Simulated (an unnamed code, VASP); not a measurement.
**In2O3 in VASP and in the unnamed code**

```
CELL_PARAMETERS angstrom
2.61624 1.51049 4.73208
-2.61624 1.51049 4.73208
0.00000 -3.02097 4.73208
ATOMIC_POSITIONS crystal
In 0.35707 0.35707 0.35707
In 0.14293 0.14293 0.14293
In 0.64293 0.64293 0.64293
In 0.85707 0.85707 0.85707
O 0.54657 0.95343 0.25000
O 0.25000 0.54657 0.95343
O 0.95343 0.25000 0.54657
O 0.45343 0.04657 0.75000
O 0.75000 0.45343 0.04657
O 0.04657 0.75000 0.45343
```

Change from the starting cell: strain -0.050 along x and y, -0.025 along z, atoms carried along.

Alike in both runs: task single point; functional r2SCAN; k mesh 6 × 6 × 6; occupations gaussian, width 0.05 eV; no spin polarisation.

```csv
,VASP,unnamed code
version,VASP 6.6.1,unnamed code
potentials or method,"VASP PAW PBE potentials, release 64 (In_d, O)","scalar-relativistic, plane waves, PAW"
plane-wave cutoff (eV),520,500
valence electrons in the cell,88,88
```

VASP gave:

- gap on the k mesh at the Fermi level (eV): 2.63
- least direct gap on the mesh (eV): 2.63
- pressure (GPa): 33.5
- traceless stress, the component that is largest in VASP (GPa): -6.90
- rms of the force components (eV/Å): 0.056

Q: Which values does the unnamed code return?

A: gap on the k mesh at the Fermi level (eV): 2.61; least direct gap on the mesh (eV): 2.61; pressure (GPa): 31.8; traceless stress, the component that is largest in VASP (GPa): -6.79; rms of the force components (eV/Å): 0.061.

VASP's potentials were made for PBE, not for r2SCAN. Atom by atom the forces differ by 0.011 eV/Å (rms over components). Both programs put the cell under a high pressure, so it lies far from rest at this level.

How long it took:

- unnamed code: 4 s of wall time on 2 threads of an AMD EPYC 9R45 (Zen 5), started by `dft run input.yaml --threads 2 --pin off --max-ram 5120MiB --backend cpu --events-out ev --progress --plain --runs-dir out`.

Each run was timed once on a host shared with other jobs, which can slow it. A time includes anything else that the run computed. The unnamed code was a development build.
